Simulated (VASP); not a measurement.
# PbSe (Fm-3m) in VASP: a series of runs

Aim: see how the results for PbSe move with the level of theory and the settings. Levels: PBE, r2SCAN. Tasks: single point.

Everything below comes from runs of VASP 6.6.1. Logs are shortened: lines on timing, memory, paths and dates and some standing lists are left out, and cuts for length are marked.

## 1. The cell of the first run

Symmetry: Fm-3m, No. 225, cubic system. The conventional cell has a = 6.153 Å, b = 6.153 Å, c = 6.153 Å, α = 90.00°, β = 90.00°, γ = 90.00°. Within 4.0 Å of Pb (site symmetry m-3m) lie 6 Se at 3.08 Å. Se (site symmetry m-3m) has 6 Pb at 3.08 Å within 4.0 Å.

## 2. Single point, PBE (29.12 Å³/atom)

Contents of INCAR:

```
PREC = Accurate ; ENCUT = 500
EDIFF = 1E-6 ; ISMEAR = 0
SIGMA = 0.01 ; LREAL = F
LASPH = T ; NELM = 120
ALGO = Normal ; ISIF = 2
LWAVE = F ; LCHARG = F
GGA = PE ; NBANDS = 17
GGA_COMPAT = F
```

Contents of KPOINTS:

```
regular mesh
0
Gamma
  6 6 6
```

Contents of POSCAR:

```
PbSe
1.0
    0.0000000000      3.0766386056      3.0766386056
    3.0766386056      0.0000000000      3.0766386056
    3.0766386056      3.0766386056      0.0000000000
Pb Se
1 1
Direct
    0.0000000000      0.0000000000      0.0000000000
    0.5000000000      0.5000000000      0.5000000000
```

Potentials or basis: VASP PAW PBE potentials, release 64 (Pb_d, Se).

Command:

```sh
> cat potpaw_PBE.64/Pb_d/POTCAR potpaw_PBE.64/Se/POTCAR > POTCAR
> mpirun -np 1 vasp_std > vasp.out
```

OUTCAR:

```text
PREC = Accurate
   ENCUT = 500
   EDIFF = 1E-6
   ISMEAR = 0
   LREAL = F
   LASPH = T
   NELM = 120
   ISIF = 2
   GGA = PE

 ion  position               nearest neighbor table
   1  0.000  0.000  0.000-   2 3.08   2 3.08   2 3.08   2 3.08   2 3.08   2 3.08
   2  0.500  0.500  0.500-   1 3.08   1 3.08   1 3.08   1 3.08   1 3.08   1 3.08

  LATTYP: Found a face centered cubic cell.
 ALAT       =     6.1532772112

  Lattice vectors:

 A1 = (   0.0000000000,   3.0766386056,   3.0766386056)
 A2 = (   3.0766386056,   0.0000000000,   3.0766386056)
 A3 = (   3.0766386056,   3.0766386056,   0.0000000000)

Analysis of symmetry for initial positions (statically):
=====================================================================
 Subroutine PRICEL returns:
 Original cell was already a primitive cell.

 Routine SETGRP: Setting up the symmetry group for a
 face centered cubic supercell.

 Subroutine GETGRP returns: Found 48 space group operations
 (whereof 48 operations were pure point group operations)
 out of a pool of 48 trial point group operations.

The static configuration has the point symmetry O_h .

Analysis of symmetry for dynamics (positions and initial velocities):
=====================================================================
 Subroutine PRICEL returns:
 Original cell was already a primitive cell.

 Routine SETGRP: Setting up the symmetry group for a
 face centered cubic supercell.

 Subroutine GETGRP returns: Found 48 space group operations
 (whereof 48 operations were pure point group operations)
 out of a pool of 48 trial point group operations.

The dynamic configuration has the point symmetry O_h .

 Subroutine INISYM returns: Found 48 space group operations
 (whereof 48 operations are pure point group operations),
 and found     1 'primitive' translations

----------------------------------------------------------------------------------------

                                     Primitive cell

  volume of cell :      58.2451

  direct lattice vectors                    reciprocal lattice vectors
     0.000000000  3.076638606  3.076638606    -0.162515025  0.162515025  0.162515025
     3.076638606  0.000000000  3.076638606     0.162515025 -0.162515025  0.162515025
     3.076638606  3.076638606  0.000000000     0.162515025  0.162515025 -0.162515025

  length of vectors
     4.351024043  4.351024043  4.351024043     0.281484280  0.281484280  0.281484280

  position of ions in fractional coordinates (direct lattice)
     0.000000000  0.000000000  0.000000000
     0.500000000  0.500000000  0.500000000

  ion indices of the primitive-cell ions
   primitive index   ion index
                 1           1
                 2           2

----------------------------------------------------------------------------------------

 KPOINTS: regular mesh

Automatic generation of k-mesh.
 Grid dimensions read from file:
 generate k-points for:    6    6    6

 Generating k-lattice:

  Cartesian coordinates                     Fractional coordinates (reciprocal lattice)
    -0.027085838  0.027085838  0.027085838     0.166666667  0.000000000  0.000000000
     0.027085838 -0.027085838  0.027085838     0.000000000  0.166666667  0.000000000
     0.027085838  0.027085838 -0.027085838     0.000000000  0.000000000  0.166666667

  Length of vectors
     0.046914047  0.046914047  0.046914047

  Shift w.r.t. Gamma in fractional coordinates (k-lattice)
     0.000000000  0.000000000  0.000000000

 Subroutine IBZKPT returns following result:
 ===========================================

 Found     16 irreducible k-points:

 Following reciprocal coordinates:
            Coordinates               Weight
  0.000000  0.000000  0.000000      1.000000
  0.166667  0.000000  0.000000      8.000000
  0.333333  0.000000  0.000000      8.000000
  0.500000  0.000000  0.000000      4.000000
  0.166667  0.166667  0.000000      6.000000
  0.333333  0.166667  0.000000     24.000000
[... 8 lines left out ...]
 -0.333333  0.333333  0.166667     24.000000
 -0.333333  0.500000  0.166667     12.000000
   k-points           NKPTS =     16   k-points in BZ     NKDIM =     16   number of bands    NBANDS=     17
   number of dos      NEDOS =    301   number of ions     NIONS =      2
   total plane-waves  NPLWV =  32768
   dimension x,y,z NGX =    32 NGY =   32 NGZ =   32
   dimension x,y,z NGXF=    64 NGYF=   64 NGZF=   64
   ions per type =               1   1
   NGX,Y,Z   is equivalent  to a cutoff of  12.23, 12.23, 12.23 a.u.
   NGXF,Y,Z  is equivalent  to a cutoff of  24.45, 24.45, 24.45 a.u.
 SYSTEM =  unknown system
   PREC   = accura    normal or accurate (medium, high low for compatibility)
   ISTART =      0    job   : 0-new  1-cont  2-samecut
   ICHARG =      2    charge: 1-file 2-atom 10-const
   ISPIN  =      1    spin polarized calculation?
   LNONCOLLINEAR =      F non collinear calculations
   LSORBIT =      F    spin-orbit coupling
   LASPH  =      T    aspherical Exc in radial PAW
   ENCUT  =  500.0 eV  36.75 Ry    6.06 a.u.   7.93  7.93  7.93*2*pi/ulx,y,z
   NELM   =    120;   NELMIN=  2; NELMDL= -5     # of ELM steps
   EDIFF  = 0.1E-05   stopping-criterion for ELM
   LREAL  =      F    real-space projection
   EDIFFG = 0.1E-04   stopping-criterion for IOM
   NSW    =      0    number of steps for IOM
   IBRION =     -1    ionic relax: 0-MD 1-quasi-New 2-CG
   NFREE  =      0    steps in history (QN), initial steepest desc. (CG)
   ISIF   =      2    stress and relaxation
   ISYM   =      2    0-nonsym 1-usesym 2-fastsym
   POTIM  = 0.5000    time-step for ionic-motion
   TEBEG  =    0.0;   TEEND  =   0.0 temperature during run
   PSTRESS=    0.0 pullay stress
   NELECT =      20.0000    total number of electrons
   NUPDOWN=      -1.0000    fix difference up-down
   EMIN   =  10.00;   EMAX   =-10.00  energy-range for DOS
   EFERMI =   0.00;   METHOD = LEGACY
   ISMEAR =     0;   SIGMA  =   0.01  broadening in eV -4-tet -1-fermi 0-gaus
   EFERMI_NEDOS =   21; number of points for ismear=-14 and -15
   IALGO  =     38    algorithm
   IMIX   =      4    mixing-type and parameters
     AMIX     =   0.40;   BMIX     =  1.00
     AMIX_MAG =   1.60;   BMIX_MAG =  1.00
  volume/ion in A,a.u.               =      29.12       196.53
  Fermi-wavevector in a.u.,A,eV,Ry     =   1.146388  2.166359 17.880855  1.314206
  Thomas-Fermi vector in A             =   2.283073
   LORBIT       =      0    0 simple, 1 ext, 2 COOP (PROOUT), +10 PAW based schemes
   GGA     = PE    functional components
   LHFCALC =     F    Hartree Fock is set to
   AEXX    =    0.0000 exact exchange contribution
   IVDW    =     0    specifies the selected vdW correction
   LEPSILON=     F    determine dielectric tensor
   LRPA    =     F    only Hartree local field effects (RPA)
 non-spin polarized calculation
 Gauss-broadening in eV      SIGMA  =   0.01
  energy-cutoff  :      500.00
  volume of cell :       58.25
 maximum number of plane-waves:      1492
   NGX = 15   NGY = 15   NGZ = 15

 number of electron      19.9999995 magnetization

 Free energy of the ion-electron system (eV)
  ---------------------------------------------------
  ext. energy  EPLUGINS =         0.00000000
  ---------------------------------------------------
  free energy    TOTEN  =        -8.19244883 eV

  energy without entropy =       -8.19244883  energy(sigma->0) =       -8.19244883

 E-fermi :   4.9404     XC(G=0):  -9.4593

 val. band max:        4.8623255683   @ k =   0.5000   0.0000   0.0000
 cond. band min:       5.2059727091   @ k =   0.5000   0.0000   0.0000
 fundamental gap:      0.3436471408
 Fermi energy:         4.9403973616

 k-point     1 :       0.0000    0.0000    0.0000
  band No.  band energies     occupation
      1     -11.9349      2.00000
      2     -11.9349      2.00000
      3     -11.9349      2.00000
      4     -11.9303      2.00000
      5     -11.9303      2.00000
      6      -8.5887      2.00000
[... 9 lines left out ...]
     16      11.4258      0.00000
     17      13.0966      0.00000

 k-point     2 :       0.1667    0.0000    0.0000
  band No.  band energies     occupation
      1     -11.9370      2.00000
      2     -11.9370      2.00000
      3     -11.9339      2.00000
      4     -11.9261      2.00000
      5     -11.9261      2.00000
      6      -8.3875      2.00000
[... 9 lines left out ...]
     16      11.9959      0.00000
     17      14.7297      0.00000

 k-point     3 :       0.3333    0.0000    0.0000
  band No.  band energies     occupation
      1     -11.9481      2.00000
      2     -11.9481      2.00000
      3     -11.9324      2.00000
      4     -11.9109      2.00000
      5     -11.9109      2.00000
      6      -7.8908      2.00000
[... 9 lines left out ...]
     16      13.4362      0.00000
     17      16.6138      0.00000

 k-point     4 :       0.5000    0.0000    0.0000
  band No.  band energies     occupation
      1     -11.9537      2.00000
      2     -11.9537      2.00000
      3     -11.9319      2.00000
      4     -11.9031      2.00000
      5     -11.9031      2.00000
      6      -7.5599      2.00000
[... 9 lines left out ...]
     16      15.0391      0.00000
     17      15.0391      0.00000
[... 183 lines left out ...]
      1     -11.9899      2.00000
      2     -11.9351      2.00000
      3     -11.9333      2.00000
      4     -11.9082      2.00000
      5     -11.9043      2.00000
      6      -7.5137      2.00000
[... 9 lines left out ...]
     16      15.1157      0.00000
     17      15.4311      0.00000

 k-point    15 :      -0.3333    0.3333    0.1667
  band No.  band energies     occupation
      1     -11.9982      2.00000
      2     -11.9366      2.00000
      3     -11.9224      2.00000
      4     -11.9196      2.00000
      5     -11.8981      2.00000
      6      -7.2826      2.00000
[... 9 lines left out ...]
     16      16.2446      0.00000
     17      16.2901      0.00000

 k-point    16 :      -0.3333    0.5000    0.1667
  band No.  band energies     occupation
      1     -12.0237      2.00000
      2     -11.9377      2.00000
      3     -11.9247      2.00000
      4     -11.9083      2.00000
      5     -11.8929      2.00000
      6      -7.1913      2.00000
[... 9 lines left out ...]
     16      16.4756      0.00000
     17      17.5353      0.00000

------------------------ aborting loop because EDIFF is reached ----------------------------------------

  FORCE on cell =-STRESS in cart. coord.  units (eV):
  Direction    XX          YY          ZZ          XY          YZ          ZX
  --------------------------------------------------------------------------------------
  -------------------------------------------------------------------------------------
  Total        0.5463964      0.5463964      0.5463964      0.0000000      0.0000000      0.0000000
  in kB       15.0299991     15.0299991     15.0299991      0.0000000      0.0000000      0.0000000
  external PRESSURE =      15.0299991 kB  Pullay stress =       0.0000000 kB

 VOLUME and BASIS-vectors are now :
 -----------------------------------------------------------------------------
  energy-cutoff  :      500.00
  volume of cell :       58.25
      direct lattice vectors                 reciprocal lattice vectors
     0.000000000  3.076638606  3.076638606    -0.162515025  0.162515025  0.162515025
     3.076638606  0.000000000  3.076638606     0.162515025 -0.162515025  0.162515025
     3.076638606  3.076638606  0.000000000     0.162515025  0.162515025 -0.162515025

 POSITION                                       TOTAL-FORCE (eV/Angst)
 -----------------------------------------------------------------------------------
      0.00000      0.00000      0.00000         0.000000     -0.000000     -0.000000
      3.07664      3.07664      3.07664        -0.000000      0.000000      0.000000
 -----------------------------------------------------------------------------------
    total drift:                                0.000000     -0.000000     -0.000000

  FREE ENERGIE OF THE ION-ELECTRON SYSTEM (eV)
  ---------------------------------------------------
  free  energy   TOTEN  =        -8.1924488331 eV

  energy  without entropy=       -8.1924488331  energy(sigma->0) =       -8.19244883
```

It took 23 s on 1 thread of Intel Xeon 8259CL, shared host; peak memory 0.18 GiB.

What came out:

- Free energy: -8.1924 eV
- Pressure: 1.5 GPa
- Band gap on the k mesh: 0.34 eV

Levels at points of the mesh, in eV from the valence-band top:
| k point | band 7 | band 8 | band 9 | band 10 | band 11 | band 12 | band 13 | band 14 |
| --- | --- | --- | --- | --- | --- | --- | --- | --- |
| (0.00, 0.00, 0.00) | -6.32 | -1.80 | -1.80 | -1.80 | 4.69 | 4.69 | 4.69 | 6.56 |
| (0.50, 0.00, 0.00) | -8.70 | -1.40 | -1.40 | 0.00 | 0.34 | 1.74 | 1.74 | 8.54 |
| (0.50, 0.50, 0.00) | -7.34 | -4.84 | -3.12 | -3.12 | 3.77 | 5.56 | 5.56 | 5.99 |

Caveat: spin-orbit coupling is left out, which moves the levels of the heavy elements. A k mesh can miss the band edges.

(Continued in part 2 of 2.)
